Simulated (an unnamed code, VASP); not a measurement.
**Two plane-wave programs on MgO**

The input INCAR:

```
ALGO = Normal
EDIFF = 1E-6
ENCUT = 600
GGA = CA
GGA_COMPAT = F
ISIF = 2
ISMEAR = 0
LASPH = T
LCHARG = F
LREAL = F
LWAVE = F
NBANDS = 11
NELM = 120
PREC = Accurate
SIGMA = 0.1
```

File KPOINTS:

```
k-points
0
Gamma
  8 8 8
```

POSCAR

```
MgO
1.0
    0.0000000000      2.1100000000      2.1100000000
    2.1100000000      0.0000000000      2.1100000000
    2.1100000000      2.1100000000      0.0000000000
Mg O
1 1
Direct
    0.0000000000      0.0000000000      0.0000000000
    0.5000000000      0.5000000000      0.5000000000
```

Input for the unnamed code:

```yaml
crystal:
  lattice:
    - [0.0, 2.11, 2.11]
    - [2.11, 0.0, 2.11]
    - [2.11, 2.11, 0.0]
  atoms:
    - { symbol: Mg, position: [0.0, 0.0, 0.0] }
    - { symbol: O, position: [0.5, 0.5, 0.5] }
basis:
  ecutwfc: 420
kpoints:
  mp_grid: { grid: [8, 8, 8] }
hamiltonian:
  xc: lda
  pseudopotentials: { kind: paw, paw: { folder: soft_1 } }
scf:
  occupations: { method: gaussian, width: 0.1 }
output:
  forces: true
  stress: true
  eigenvalues: true
```

Alike in both runs: task single point; functional LDA; k mesh 8 × 8 × 8; occupations gaussian, width 0.1 eV; no spin polarisation.

|  | VASP | unnamed code |
| --- | --- | --- |
| version | VASP 6.6.1 | unnamed code |
| potentials or method | VASP PAW LDA potentials, release 64 (Mg, O), cutoff 600 eV | scalar-relativistic, plane waves, PAW |
| valence electrons in the cell | 8 | 16 |

```tsv
	VASP	unnamed code	unnamed code less VASP
gap on the k mesh at the Fermi level (eV)	4.60	4.61	+0.004
least direct gap on the mesh (eV)	4.60	4.61	+0.004
pressure (GPa)	-8.8	-6.7	+2.08
```

LDA's correlation is that of Perdew and Zunger in VASP and of Perdew and Wang (1992) in the unnamed code. VASP's potentials hold 8 valence electrons a cell and the unnamed code's 16, so a difference there can come from the potentials and not from the codes.

Time and hardware:

- unnamed code: 0.44 s of wall time on 4 threads of an Intel Xeon Platinum 8259CL (Skylake/Cascade Lake), started by `dft run input.yaml --threads 4 --pin off --max-ram 11264MiB --backend cpu --events-out ev --progress --plain --runs-dir out`.

Each run was timed once on a host shared with other jobs, which can slow it. A run may also have computed things that aren't shown. The unnamed code was a development build.
